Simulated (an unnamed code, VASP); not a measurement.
Two plane-wave programs on TiSi2

The input INCAR:

```
PREC = Accurate ; ENCUT = 520
EDIFF = 1E-6 ; ISMEAR = 0
SIGMA = 0.15 ; LREAL = False
LASPH = True ; NELM = 100
ALGO = Normal ; ISIF = 2
LWAVE = False ; LCHARG = False
GGA = PS ; NBANDS = 29
```

File KPOINTS:

```
regular mesh
0
Gamma
  14 14 12
```

File POSCAR:

```
TiSi2
1.0
    1.7897419415     -6.6138807106      0.0000000000
    1.7897419415      6.6138807106      0.0000000000
    0.0000000000      0.0000000000      3.6188641066
Ti Si
2 4
Direct
    0.8975108623      0.1024891377      0.7500000000
    0.1024891377      0.8975108623      0.2500000000
    0.5599809709      0.4400190291      0.7500000000
    0.4400190291      0.5599809709      0.2500000000
    0.2497198722      0.7502801278      0.7500000000
    0.7502801278      0.2497198722      0.2500000000
```

Input for the unnamed code:

```yaml
crystal:
  lattice:
    - [1.7897419415, -6.6138807106, 0.0]
    - [1.7897419415, 6.6138807106, 0.0]
    - [0.0, 0.0, 3.6188641066]
  atoms:
    - { symbol: Ti, position: [0.8975108623, 0.1024891377, 0.75] }
    - { symbol: Ti, position: [0.1024891377, 0.8975108623, 0.25] }
    - { symbol: Si, position: [0.5599809709, 0.4400190291, 0.75] }
    - { symbol: Si, position: [0.4400190291, 0.5599809709, 0.25] }
    - { symbol: Si, position: [0.2497198722, 0.7502801278, 0.75] }
    - { symbol: Si, position: [0.7502801278, 0.2497198722, 0.25] }
basis:
  ecutwfc: 520.0
kpoints:
  mp_grid: { grid: [14, 14, 12] }
hamiltonian:
  xc: pbesol
  pseudopotentials: { kind: paw, paw: { folder: soft_1 } }
scf:
  occupations: { method: gaussian, width: 0.15 }
output:
  forces: true
  stress: true
  eigenvalues: true
```

Change from the starting cell: volume 14.279 Å^3 an atom, stretch along b over the lengths across it, relative to the relaxed cell 0.9736.

Alike in both runs: task single point; functional PBEsol; k mesh 14 × 14 × 12; occupations gaussian, width 0.15 eV; no spin polarisation.

```csv
,VASP,unnamed code
version,VASP 6.6.1,unnamed code
potentials or method,"VASP PAW PBE potentials, release 64 (Ti_sv, Si)","scalar-relativistic, plane waves, PAW"
plane-wave cutoff (eV),520,520
valence electrons in the cell,40,40
```

The unnamed code gave:

| Property | Result |
| --- | --- |
| gap on the k mesh at the Fermi level (eV) | none |
| pressure (GPa) | -4.1 |
| traceless stress, the component that is largest in VASP (GPa) | 4.33 |
| rms of the force components (eV/Å) | 0.051 |

Question: Estimate VASP's values.

Answer: gap on the k mesh at the Fermi level (eV): none; pressure (GPa): -4.0; traceless stress, the component that is largest in VASP (GPa): 4.30; rms of the force components (eV/Å): 0.051.

VASP's potentials were made for PBE, not for PBEsol, and the unnamed code warns of the same on its side. Atom by atom the forces differ by 0.001 eV/Å (rms over components). A gap of «none» marks a metal or a gap that the smearing closes. The functional is the same, so the differences come from potentials, cutoffs and numerics.

Run times:

|  | unnamed code | VASP |
| --- | --- | --- |
| wall time | 35 s | not given |
| run on | 4 threads | 1 core |
| processor | Arm Neoverse N1 | Intel Xeon 6975P-C (Granite Rapids) |
| launch command | `dft run input.yaml --threads 4 --pin off --max-ram 8192MiB --backend cpu --events-out ev --progress --plain --runs-dir out` | `mpirun -np 1 vasp_std > vasp.out` |

Each run was timed once on a host shared with other jobs, which can slow it. A run may also have computed things that aren't shown. The unnamed code was a development build. These times show the scale of the cost.
